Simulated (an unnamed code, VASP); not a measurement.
Si: VASP beside the unnamed code

```xyz
4
Lattice="-3.3561 3.3561 1.9401 3.3561 -3.3561 1.9401 3.3561 3.3561 -1.9401" Properties=species:S:1:pos:R:3 pbc="T T T"
Si    1.2005    1.2005   -0.0854
Si    2.1557    2.1557    1.8547
Si    2.1557   -2.1557    2.0255
Si   -2.1557    2.1557    2.0255
```

Change from the starting cell: mode 4 frozen in at -0.084 Å, equal normal strain along x, y and z +0.0167.

Alike in both runs: task single point; functional LDA; k mesh 10 × 10 × 10; occupations gaussian, width 0.03 eV; no spin polarisation.

```csv
,VASP,unnamed code
version,VASP 6.6.1,unnamed code
potentials or method,"VASP PAW LDA potentials, release 64 (Si), cutoff 520 eV","scalar-relativistic, plane waves, PAW"
valence electrons in the cell,16,16
```

```csv
,VASP,unnamed code,unnamed code less VASP
gap on the k mesh at the Fermi level (eV),0.29,0.29,-0.001
least direct gap on the mesh (eV),0.46,0.46,+0.002
pressure (GPa),-4.2,-4.2,-0.04
"traceless stress, the component that is largest in VASP (GPa)",-0.10,-0.09,+0.013
rms of the force components (eV/Å),0.139,0.140,+0.0010
```

LDA's correlation is that of Perdew and Zunger in VASP and of Perdew and Wang (1992) in the unnamed code. Atom by atom the forces differ by 0.002 eV/Å (rms over components).

Time and hardware:

|  | VASP | unnamed code |
| --- | --- | --- |
| wall time | not given | 23 s |
| run on | 1 core | 1 thread |
| processor | Intel Xeon Platinum 8559C (Emerald Rapids) | Arm Neoverse N1 |
| launch command | `mpirun -np 1 vasp_std > vasp.out` | `dft run input.yaml --threads 1 --pin off --max-ram 2048MiB --backend cpu --events-out ev --progress --plain --runs-dir out` |

Each time is that of a single run on a shared host, so it is rough. A time includes anything else that the run computed. The unnamed code was a development build. These times show the scale of the cost.
